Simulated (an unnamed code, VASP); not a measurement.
# Two plane-wave programs on ZrB2

File POSCAR:

```
ZrB2
1.0
    3.1700000000      0.0000000000      0.0000000000
   -1.5850000000      2.7453005300      0.0000000000
    0.0000000000      0.0000000000      3.5330000000
Zr B
1 2
Direct
    0.0000000000      0.0000000000      0.0000000000
    0.6666666667      0.3333333333      0.5000000000
    0.3333333333      0.6666666667      0.5000000000
```

Contents of INCAR.step1:

```
SYSTEM = ZrB2
PREC = Accurate ; ENCUT = 520
EDIFF = 1E-5 ; ISMEAR = -1
SIGMA = 0.05 ; LREAL = .FALSE.
LASPH = .TRUE. ; NELM = 80
ALGO = Normal ; ISIF = 2
LWAVE = .TRUE. ; GGA = PE
NBANDS = 16
```

Contents of INCAR.step2:

```
SYSTEM = ZrB2
PREC = Accurate ; ENCUT = 520
EDIFF = 1E-7 ; ISMEAR = -1
SIGMA = 0.05 ; LREAL = .FALSE.
LASPH = .TRUE. ; NELM = 80
ALGO = Normal ; ISIF = 2
LWAVE = .FALSE. ; LCHARG = .TRUE.
GGA = PE ; LHFCALC = .TRUE.
HFSCREEN = 0.2079 ; PRECFOCK = Normal
LELF = .TRUE. ; LVHAR = .TRUE.
ISTART = 1 ; NBANDS = 16
```

KPOINTS

```
Automatic mesh
0
G
  6 6 4
  0 0 0
```

The input input.yaml:

```yaml
crystal:
  lattice:
    - [3.17, 0.0, 0.0]
    - [-1.585, 2.74530053, 0.0]
    - [0.0, 0.0, 3.533]
  atoms:
    - { symbol: Zr, position: [0.0, 0.0, 0.0] }
    - { symbol: B, position: [0.6666666667, 0.3333333333, 0.5] }
    - { symbol: B, position: [0.3333333333, 0.6666666667, 0.5] }
hamiltonian:
  xc: hse06
  pseudopotentials: { kind: paw }
kpoints:
  mp_grid: { grid: [6, 6, 4] }
  band_path:
    path:
      - [[0.0, 0.0, 0.0], [0.5, 0.0, 0.0], [0.3333333333, 0.3333333333, 0.0], [0.0, 0.0, 0.0], [0.0, 0.0, 0.5], [0.5, 0.0, 0.5], [0.3333333333, 0.3333333333, 0.5], [0.0, 0.0, 0.5]]
      - [[0.5, 0.0, 0.5], [0.5, 0.0, 0.0]]
      - [[0.3333333333, 0.3333333333, 0.0], [0.3333333333, 0.3333333333, 0.5]]
    npoints: 4
scf:
  occupations: { method: fermi_dirac, width: 0.05 }
  n_extra_bands: 7
output:
  forces: true
  stress: true
  eigenvalues: true
  fatbands: false
```

Alike in both runs: functional HSE06; k mesh 6 × 6 × 4; occupations fermi-dirac, width 0.05 eV; no spin polarisation.

|  | VASP | unnamed code |
| --- | --- | --- |
| version | VASP 6.6.1 | unnamed code |
| potentials or method | VASP PAW PBE potentials, release 64 (Zr_sv, B) | unnamed-code PAW |
| plane-wave cutoff (eV) | 520 | 420 |
| valence electrons in the cell | 18 | 18 |
| task | single point | band structure |

|  | VASP | unnamed code | unnamed code less VASP |
| --- | --- | --- | --- |
| gap on the k mesh at the Fermi level (eV) | none | none | - |
| pressure (GPa) | -2.0 | -2.1 | -0.10 |
| traceless stress, the component that is largest in VASP (GPa) | -1.44 | -1.46 | -0.020 |

A gap of «none» marks a metal or a gap that the smearing closes. The functional is the same, so the differences come from potentials, cutoffs and numerics.

The k mesh is coarse, so the values compare programs but aren't converged.

Cost of the runs:

- unnamed code: 132 s of wall time on 2 threads of an Arm Neoverse V1, started by `dft run input.yaml --threads 2 --pin off --max-ram 5632MiB --backend cpu --events-out ev --progress --plain --runs-dir out`.

Each run was timed once on a shared host, so it is rough. A time includes anything else that the run computed. The unnamed code was a development build.
